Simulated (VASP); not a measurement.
# FeCo (Pm-3m) in VASP: notebook, part 2 of 2

VASP 6.6.1.

### 5 Single point, PBEsol (10.98 Å³/atom)

This run uses another cell than the first one, of 10.98 Å³/atom.

Input file INCAR:

```
SYSTEM = FeCo
  PREC = Accurate
  ENCUT = 600
  EDIFF = 1E-6
  ISMEAR = 0
  SIGMA = 0.15
  LREAL = .False.
  LASPH = .True.
  NELM = 120
  ALGO = Normal
  ISIF = 2
  LWAVE = .False.
  LCHARG = .False.
  GGA = PS
  NBANDS = 16
  GGA_COMPAT = .False.
```

Input file KPOINTS:

```
Automatic mesh
0
Gamma
  18 18 18
  0 0 0
```

Input file POSCAR:

```
FeCo
1.0
    2.8000209174      0.0000000000      0.0000000000
    0.0000000000      2.8000209174      0.0000000000
    0.0000000000      0.0000000000      2.8000209174
Fe Co
1 1
Direct
    0.5000000000      0.5000000000      0.5000000000
    0.0000000000      0.0000000000      0.0000000000
```

Potentials or basis: VASP PAW PBE potentials, release 64 (Fe, Co).

Run with:

```
> cat potpaw_PBE.64/Fe/POTCAR potpaw_PBE.64/Co/POTCAR > POTCAR
> mpirun -np 1 vasp_std > vasp.out
```

OUTCAR:

```text
SYSTEM = FeCo
   PREC = Accurate
   ENCUT = 600
   EDIFF = 1E-6
   ISMEAR = 0
   LREAL = .False.
   LASPH = .True.
   NELM = 120
   ISIF = 2
   GGA = PS

 ion  position               nearest neighbor table
   1  0.500  0.500  0.500-   2 2.42   2 2.42   2 2.42   2 2.42   2 2.42   2 2.42   2 2.42   2 2.42

   2  0.000  0.000  0.000-   1 2.42   1 2.42   1 2.42   1 2.42   1 2.42   1 2.42   1 2.42   1 2.42

  LATTYP: Found a simple cubic cell.
 ALAT       =     2.8000209174

  Lattice vectors:

 A1 = (   2.8000209174,   0.0000000000,   0.0000000000)
 A2 = (   0.0000000000,   2.8000209174,   0.0000000000)
 A3 = (   0.0000000000,   0.0000000000,   2.8000209174)

Analysis of symmetry for initial positions (statically):
=====================================================================
 Subroutine PRICEL returns:
 Original cell was already a primitive cell.

 Routine SETGRP: Setting up the symmetry group for a
 simple cubic supercell.

 Subroutine GETGRP returns: Found 48 space group operations
 (whereof 48 operations were pure point group operations)
 out of a pool of 48 trial point group operations.

The static configuration has the point symmetry O_h .

[... 156 lines left out ...]
  ---------------------------------------------------
  free energy    TOTEN  =       -15.73095150 eV

  energy without entropy =      -15.64421203  energy(sigma->0) =      -15.68758176

 E-fermi :   7.8831     XC(G=0): -13.5200

 val. band max:        7.8828757057   @ k =   0.3333   0.3333   0.0556
 cond. band min:       7.8835469420   @ k =   0.3333   0.3333   0.0000
 fundamental gap:      0.0006712363
 Fermi energy:         7.8830965706

 k-point     1 :       0.0000    0.0000    0.0000
  band No.  band energies     occupation
      1      -0.7848      2.00000
      2       3.6890      2.00000
      3       3.6890      2.00000
      4       6.1745      2.00000
      5       6.1745      2.00000
      6       6.1745      2.00000
[... 433 lines left out ...]
      3       4.7128      2.00000
      4       5.9420      2.00000
      5       6.0593      2.00000
      6       6.8089      2.00000
[... 8 lines left out ...]
     15      25.4845      0.00000
     16      25.7880      0.00000

 [... further k-points ...]
[... 5 lines left out ...]
  --------------------------------------------------------------------------------------
  -------------------------------------------------------------------------------------
  Total       -2.7084093     -2.7084093     -2.7084093      0.0000000      0.0000000     -0.0000000
  in kB     -197.6701282   -197.6701282   -197.6701282      0.0000000      0.0000000     -0.0000000
  external PRESSURE =    -197.6701282 kB  Pullay stress =       0.0000000 kB

 VOLUME and BASIS-vectors are now :
 -----------------------------------------------------------------------------
  energy-cutoff  :      600.00
  volume of cell :       21.95
      direct lattice vectors                 reciprocal lattice vectors
     2.800020917  0.000000000  0.000000000     0.357140189  0.000000000  0.000000000
     0.000000000  2.800020917  0.000000000     0.000000000  0.357140189  0.000000000
     0.000000000  0.000000000  2.800020917     0.000000000  0.000000000  0.357140189

 POSITION                                       TOTAL-FORCE (eV/Angst)
 -----------------------------------------------------------------------------------
      1.40001      1.40001      1.40001         0.000000      0.000000      0.000000
      0.00000      0.00000      0.00000         0.000000      0.000000      0.000000
 -----------------------------------------------------------------------------------
    total drift:                                0.000000      0.000000     -0.000000

  FREE ENERGIE OF THE ION-ELECTRON SYSTEM (eV)
  ---------------------------------------------------
  free  energy   TOTEN  =       -15.7309514992 eV

  energy  without entropy=      -15.6442120261  energy(sigma->0) =      -15.68758176
```

stdout:

```text
POSCAR found type information on POSCAR FeCo
 POSCAR found :  2 types and       2 ions
 scaLAPACK will be used
 -----------------------------------------------------------------------------
|                                                                             |
|                                                                             |
|     You enforced a specific xc type in the INCAR file but a different       |
|     I HOPE YOU KNOW WHAT YOU ARE DOING!                                     |
|                                                                             |
 -----------------------------------------------------------------------------

 LDA part: xc-table for (Slater+PW92), standard interpolation
 POSCAR, INCAR and KPOINTS ok, starting setup
 FFT: planning ... GRIDC
 FFT: planning ... GRID_SOFT
 FFT: planning ... GRID
 WAVECAR not read
 entering main loop
```

It took 57 s on 1 thread of Intel Xeon 8259CL, shared host; peak memory 0.23 GiB.

What came out:

```yaml
Free_energy: -15.7310 eV
Pressure: -19.8 GPa
Band_gap_on_the_k_mesh: zero (an odd number of electrons rules out a gap without spin polarisation)
```

Levels at points of the mesh, in eV from the Fermi level:
```
           k point  band 5  band 6  band 7  band 8  band 9  band 10  band 11  band 12
(0.00, 0.00, 0.00)   -1.71   -1.71   -0.14   -0.14    0.82     0.82     0.82    10.09
(0.50, 0.00, 0.00)   -1.43   -1.43   -1.11   -1.11   -0.70    -0.24     0.70     1.23
(0.50, 0.50, 0.00)   -0.26   -0.16   -0.09    0.32    0.45     0.45     1.08     1.08
(0.50, 0.50, 0.50)   -2.77   -2.77   -0.12   -0.12    0.36     0.36     8.87     8.87
```

Caveat: the cell stands under tension; the PAW data sets were made with another functional, which shifts forces and pressure a little; the run has no spin polarisation.

### 6 Single point, PBEsol (11.63 Å³/atom)

This run uses another cell than the first one, of 11.63 Å³/atom.

Input file INCAR:

```
SYSTEM = FeCo
PREC = Accurate
ENCUT = 600
EDIFF = 1E-6
ISMEAR = 0
SIGMA = 0.15
LREAL = .FALSE.
LASPH = .TRUE.
NELM = 120
ALGO = Normal
ISIF = 2
LWAVE = .FALSE.
LCHARG = .TRUE.
GGA = PS
LELF = .TRUE.
LVHAR = .TRUE.
NBANDS = 16
GGA_COMPAT = .FALSE.
```

Input file KPOINTS:

```
regular mesh
0
G
  18 18 18
  0 0 0
```

Input file POSCAR:

```
FeCo
1.0
    2.8549518917      0.0000000000      0.0000000000
    0.0000000000      2.8549518917      0.0000000000
    0.0000000000      0.0000000000      2.8549518917
Fe Co
1 1
Direct
    0.5000000000      0.5000000000      0.5000000000
    0.0000000000      0.0000000000      0.0000000000
```

Potentials or basis: VASP PAW PBE potentials, release 64 (Fe, Co).

Run with:

```
> cat potpaw_PBE.64/Fe/POTCAR potpaw_PBE.64/Co/POTCAR > POTCAR
> mpirun -np 1 vasp_std > vasp.out
```

It took 58 s on 1 thread of Intel Xeon 8259CL, shared host; peak memory 0.23 GiB.

Results (log left out):

```yaml
Free_energy: -15.5288 eV
Pressure: -29.0 GPa
Band_gap_on_the_k_mesh: zero (an odd number of electrons rules out a gap without spin polarisation)
```

Levels at points of the mesh, in eV from the Fermi level:
```tsv
k point	band 5	band 6	band 7	band 8	band 9	band 10	band 11	band 12
(0.00, 0.00, 0.00)	-1.57	-1.57	-0.12	-0.12	0.75	0.75	0.75	9.70
(0.50, 0.00, 0.00)	-1.32	-1.32	-1.02	-1.02	-0.65	-0.22	0.63	1.12
(0.50, 0.50, 0.00)	-0.24	-0.15	-0.09	0.29	0.48	0.48	0.99	0.99
(0.50, 0.50, 0.50)	-2.56	-2.56	-0.12	-0.12	0.33	0.33	8.47	8.47
```

Caveat: the cell stands under tension; the PAW data sets were made with another functional, which shifts forces and pressure a little; the run has no spin polarisation. Spin polarisation is off, so any magnetic state and its effect on volume and gap are missing.

### 7 The runs side by side

```tsv
cell	gap on the mesh (eV)	pressure (GPa)
a = 2.621 Å, 2 atoms	none	42.2
a = 2.683 Å, 2 atoms	none	13.5
a = 2.743 Å, 2 atoms	none	-6.2
a = 2.800 Å, 2 atoms	none	-19.8
a = 2.855 Å, 2 atoms	none	-29.0
```

Alike in all rows: task single point; level PBEsol; potentials or basis VASP PAW PBE potentials, release 64 (Fe, Co); no spin polarisation; k mesh 18 × 18 × 18; cutoff (eV) 600; smearing gaussian 0.15 eV.

Caveats: the PAW data sets were made with another functional, which shifts forces and pressure a little; the run has no spin polarisation; the cell stands under tension (at least some runs); the cell stands under pressure (at least some runs).

Total energies depend on the potentials used, so only differences within one code and one set of settings carry meaning.
